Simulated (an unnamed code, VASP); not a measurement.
## GaIr: VASP beside the unnamed code

```
Ga Ir
1.0
     3.00400    0.00000    0.00000
     0.00000    3.00400    0.00000
     0.00000    0.00000    2.94392
Ga Ir
1 1
Direct
  0.00000 0.00000 0.00000
  0.50000 0.50000 0.50000
```

Change from the starting cell: zz strain of -2 %, crystal datasets.

Alike in both runs: task electric field gradients; functional PBEsol; k mesh 12 × 12 × 12; occupations fermi-dirac, width 0.05 eV; no spin polarisation.

|  | VASP | unnamed code |
| --- | --- | --- |
| version | VASP 6.6.1 | unnamed code |
| potentials or method | VASP PAW PBE potentials, release 64 (Ga_d, Ir), cutoff 520 eV | all-electron PAW with datasets made for the crystal, scalar-relativistic |

VASP gave:

| Item | Value |
| --- | --- |
| pressure (GPa) | 10.3 |
| traceless stress, the component that is largest in VASP (GPa) | 2.16 |
| size of Vzz on the site where it differs most (V/Å²) | 45.1 |

Problem. Which values does the unnamed code return?

Solution. Pressure (GPa): 9.6; traceless stress, the component that is largest in VASP (GPa): 2.18; size of Vzz on the site where it differs most (V/Å²): 48.4.

VASP's potentials were made for PBE, not for PBEsol. The unnamed code ran all-electron here, and VASP with PAW potentials.

Spin-orbit coupling is off throughout.

How long it took:

|  | VASP | unnamed code |
| --- | --- | --- |
| wall time | not given | 44 s |
| run on | 1 core | 1 thread |
| processor | Intel Xeon 8259CL | Arm Neoverse V2 |
| launch command | `mpirun -np 1 vasp_std > vasp.out` | `dft run input.yaml --threads 1 --pin off --max-ram 3072MiB --backend cpu --events-out ev --progress --plain --runs-dir out` |

Each run was timed once on a host shared with other jobs, which can slow it. A run may also have computed things that aren't shown. The unnamed code was a development build. These times show the scale of the cost.
